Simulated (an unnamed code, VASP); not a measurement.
ZnS in VASP and in the unnamed code

Contents of POSCAR:

```
ZnS
1.0
    3.8110000000      0.0000000000      0.0000000000
   -1.9055000000      3.3004228138      0.0000000000
    0.0000000000      0.0000000000      6.2340000000
Zn S
2 2
Direct
    0.6666666667      0.3333333333      0.5000000000
    0.3333333333      0.6666666667      0.0000000000
    0.6666666667      0.3333333333      0.8850000000
    0.3333333333      0.6666666667      0.3850000000
```

The input INCAR.step1:

```
SYSTEM = ZnS
PREC     = Accurate       ! precision mode
ENCUT    = 520            ! plane-wave cutoff, eV
EDIFF    = 1E-5           ! SCF threshold, eV
ISMEAR   = -1             ! smearing method
SIGMA    = 0.05           ! smearing width, eV
LREAL    = .FALSE.        ! projectors in reciprocal space
LASPH    = .TRUE.         ! aspherical terms in the spheres
NELM     = 80             ! most SCF steps
ALGO     = Normal         ! electronic algorithm
ISIF     = 2              ! what is computed and relaxed
LWAVE    = .TRUE.         ! write WAVECAR
LCHARG   = .FALSE.        ! write CHGCAR
NBANDS   = 26             ! bands
GGA      = PE             ! functional
```

The input INCAR.step2:

```
SYSTEM = ZnS
PREC     = Accurate       ! precision mode
ENCUT    = 520            ! plane-wave cutoff, eV
EDIFF    = 1E-6           ! SCF threshold, eV
ISMEAR   = -1             ! smearing method
SIGMA    = 0.05           ! smearing width, eV
LREAL    = .FALSE.        ! projectors in reciprocal space
LASPH    = .TRUE.         ! aspherical terms in the spheres
NELM     = 80             ! most SCF steps
ALGO     = Normal         ! electronic algorithm
ISIF     = 2              ! what is computed and relaxed
LWAVE    = .FALSE.        ! write WAVECAR
LCHARG   = .FALSE.        ! write CHGCAR
GGA      = PE             ! functional
LHFCALC  = .TRUE.         ! exact exchange
AEXX     = 0.25           ! exact-exchange fraction
HFSCREEN = 0.3            ! screening, 1/A
PRECFOCK = Normal       
NBANDS   = 26             ! bands
ISTART   = 1
```

Contents of KPOINTS:

```
regular mesh
0
G
  5 5 3
  0 0 0
```

Contents of input.yaml:

```yaml
crystal:
  lattice:
    - [3.811, 0.0, 0.0]
    - [-1.9055, 3.3004228138, 0.0]
    - [0.0, 0.0, 6.234]
  atoms:
    - { symbol: Zn, position: [0.6666666667, 0.3333333333, 0.5] }
    - { symbol: Zn, position: [0.3333333333, 0.6666666667, 0.0] }
    - { symbol: S, position: [0.6666666667, 0.3333333333, 0.885] }
    - { symbol: S, position: [0.3333333333, 0.6666666667, 0.385] }
hamiltonian:
  xc: { exchange: pbe, correlation: pbe, exx: { coeff: 0.25, omega: 0.3 } }
  pseudopotentials: { kind: paw }
kpoints:
  mp_grid: { grid: [5, 5, 3] }
  band_path:
    path:
      - [[0.0, 0.0, 0.0], [0.5, 0.0, 0.0], [0.3333333333, 0.3333333333, 0.0], [0.0, 0.0, 0.0], [0.0, 0.0, 0.5], [0.5, 0.0, 0.5], [0.3333333333, 0.3333333333, 0.5], [0.0, 0.0, 0.5]]
      - [[0.5, 0.0, 0.5], [0.5, 0.0, 0.0]]
      - [[0.3333333333, 0.3333333333, 0.0], [0.3333333333, 0.3333333333, 0.5]]
    npoints: 4
scf:
  occupations: { method: fermi_dirac, width: 0.05 }
  n_extra_bands: 10
output:
  forces: true
  stress: true
  eigenvalues: true
  fatbands: false
  write_density: true
  write_potential: true
  elf: true
  volumetric_format: npy
```

Alike in both runs: functional PBE-based screened hybrid with a share of 0.25 of exact exchange and HFSCREEN = 0.3; k mesh 5 × 5 × 3; occupations fermi-dirac, width 0.05 eV; no spin polarisation.

```csv
,VASP,unnamed code
version,VASP 6.6.1,unnamed code
potentials or method,"VASP PAW PBE potentials, release 64 (Zn, S)",unnamed-code PAW
plane-wave cutoff (eV),520,420
valence electrons in the cell,36,36
task,single point,band structure
```

|  | VASP | unnamed code | unnamed code less VASP |
| --- | --- | --- | --- |
| gap on the k mesh at the Fermi level (eV) | 3.25 | 3.26 | +0.009 |
| least direct gap on the mesh (eV) | 3.25 | 3.26 | +0.009 |
| pressure (GPa) | 1.9 | 1.9 | -0.01 |
| traceless stress, the component that is largest in VASP (GPa) | -1.53 | -1.54 | -0.005 |
| rms of the force components (eV/Å) | 0.191 | 0.190 | -0.0007 |

VASP's potentials were made for PBE, not for PBE-based screened hybrid. Atom by atom the forces differ by 0.001 eV/Å (rms over components). With one functional, cell and mesh, what is left measures potentials, basis and numerics.

How long it took:

|  | VASP | unnamed code |
| --- | --- | --- |
| wall time | not given | 230 s |
| run on | 1 core | 2 threads |
| processor | Intel Xeon Platinum 8375C (Ice Lake) | Arm Neoverse V2 |
| launch command | `mpirun -np 1 vasp_std > vasp.out` | `dft run input.yaml --threads 2 --pin off --max-ram 5632MiB --backend cpu --events-out ev --progress --plain --runs-dir out` |

Each run was timed once on a shared host, so it is rough. A run may also have computed things that aren't shown. The unnamed code was a development build. These times show the scale of the cost.
